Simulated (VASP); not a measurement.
## Fe: single point with BLYP

The system is Fe.

```
CELL_PARAMETERS angstrom
2.51553 0.00000 0.00000
0.00000 2.51553 0.00000
0.00000 0.00000 3.85722
ATOMIC_POSITIONS crystal
Fe 0.00000 0.00000 0.00000
Fe 0.50000 0.50000 0.50000
```

```
Program                : VASP 6.6.1
Task                   : single point
Functional             : BLYP
Potentials or basis    : VASP PAW PBE potentials, release 64 (Fe)
Cutoff                 : 600 eV
k mesh                 : 14 × 14 × 10
Occupations            : fermi-dirac, width 0.05 eV
Spin                   : collinear spin, antiferromagnetic start
Starting moments       : [1.626, -1.626] μB
Dipole correction      : no
Further INCAR settings : ALGO = Normal; EDIFF = 1e-06; NBANDS = 19
```

The pressure is -10.6 GPa and the band gap on the k mesh is zero (filled and empty bands overlap). The net moment is 0.00 μB per cell, the site moments are Fe +1.91, -1.91 μB and the valence electrons inside the program's atomic spheres are Fe 7.17.

Stress tensor (GPa, compression positive):
```
-11.70   0.00   0.00
  0.00 -11.70   0.00
  0.00   0.00  -8.33
```

Levels at points of the mesh, in eV from the Fermi level:
Spin up:
```tsv
k point	band 6	band 7	band 8	band 9	band 10	band 11
(0.00, 0.00, 0.00)	-1.73	-1.00	-0.59	1.06	1.06	1.51
(0.50, 0.00, 0.00)	-1.80	-1.43	-1.22	0.40	0.73	1.69
(0.50, 0.50, 0.00)	0.25	0.66	0.66	0.93	1.57	3.28
(0.00, 0.00, 0.50)	-1.41	-1.41	-0.97	-0.67	0.48	0.48
(0.50, 0.00, 0.50)	-1.40	0.10	0.17	0.25	0.80	0.98
(0.50, 0.50, 0.50)	-1.52	-1.38	0.25	0.37	1.57	8.00
```
Spin down:
| k point | band 6 | band 7 | band 8 | band 9 | band 10 | band 11 |
| --- | --- | --- | --- | --- | --- | --- |
| (0.00, 0.00, 0.00) | -1.73 | -1.00 | -0.59 | 1.06 | 1.06 | 1.51 |
| (0.50, 0.00, 0.00) | -1.80 | -1.43 | -1.22 | 0.40 | 0.73 | 1.69 |
| (0.50, 0.50, 0.00) | 0.25 | 0.66 | 0.66 | 0.93 | 1.57 | 3.28 |
| (0.00, 0.00, 0.50) | -1.41 | -1.41 | -0.97 | -0.67 | 0.48 | 0.48 |
| (0.50, 0.00, 0.50) | -1.40 | 0.10 | 0.17 | 0.25 | 0.80 | 0.98 |
| (0.50, 0.50, 0.50) | -1.52 | -1.38 | 0.25 | 0.37 | 1.57 | 8.00 |

Run time: 4 min on 1 thread of Oxide Virtual Turin-like Processor (shared host), peak memory 0.24 GiB.

Caveat: the cell stands under tension; the antiferromagnetic order is the one typed at the start, and another may lie lower; the PAW data sets were made with another functional, which shifts forces and pressure a little.
